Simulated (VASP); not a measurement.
Set up this calculation in VASP 6.6.1, as the native input.

* Task: single point
* Functional: LDA
* Potentials or basis: VASP PAW LDA potentials, release 64 (Sn_d, Ir)
* Cutoff: 520 eV
* k mesh: 10 × 10 × 10
* Occupations: fermi-dirac, width 0.03 eV
* Spin: no spin polarisation
* Dipole correction: no
* Further INCAR settings: ALGO = Normal; EDIFF = 1e-06; NBANDS = 26

The structure of Sn2Ir lies in POSCAR:

```
Sn2Ir
1.0
   -0.0633800000      3.1373100000      3.1373100000
    3.1373100000     -0.0633800000      3.1373100000
    3.1373100000      3.1373100000     -0.0633800000
Sn Ir
2 1
Direct
    0.2500000000      0.2500000000      0.2500000000
    0.7500000000      0.7500000000      0.7500000000
    0.0000000000      0.0000000000      0.0000000000
```

This cell differs from its parent crystal: equal xy, yz and zx shear strains of -2 %.

One way to write it, as run:

INCAR

```
SYSTEM = Sn2Ir
ALGO     = Normal         ! electronic algorithm
EDIFF    = 1E-6           ! SCF threshold, eV
ENCUT    = 520            ! plane-wave cutoff, eV
ISIF     = 2              ! what is computed and relaxed
ISMEAR   = -1             ! smearing method
LASPH    = .TRUE.         ! aspherical terms in the spheres
LCHARG   = .TRUE.         ! write CHGCAR
LELF     = .TRUE.         ! ELF
LREAL    = .FALSE.        ! projectors in reciprocal space
LVHAR    = .TRUE.       
LWAVE    = .FALSE.        ! write WAVECAR
NBANDS   = 26             ! bands
NELM     = 80             ! most SCF steps
PREC     = Accurate       ! precision mode
SIGMA    = 0.03           ! smearing width, eV
```

KPOINTS

```
k-points
0
G
  10 10 10
  0 0 0
```

Potentials or basis: VASP PAW LDA potentials, release 64 (Sn_d, Ir).

Launch:

```bash
$ cat potpaw_LDA.64/Sn_d/POTCAR potpaw_LDA.64/Ir/POTCAR > POTCAR
$ mpirun -np 1 vasp_std > vasp.out
```

It gave:

- Pressure: -1.7 GPa
- Largest force: 0.267 eV/Å
- Band gap on the k mesh: zero (an odd number of electrons rules out a gap without spin polarisation)

Caveat: the cell differs from its parent crystal (equal xy, yz and zx shear strains of -2 %); spin-orbit coupling is left out, which moves the levels of the heavy elements.

It took 3.1 min on 1 thread of Intel Xeon 8481C (shared host), peak memory 0.3 GiB.
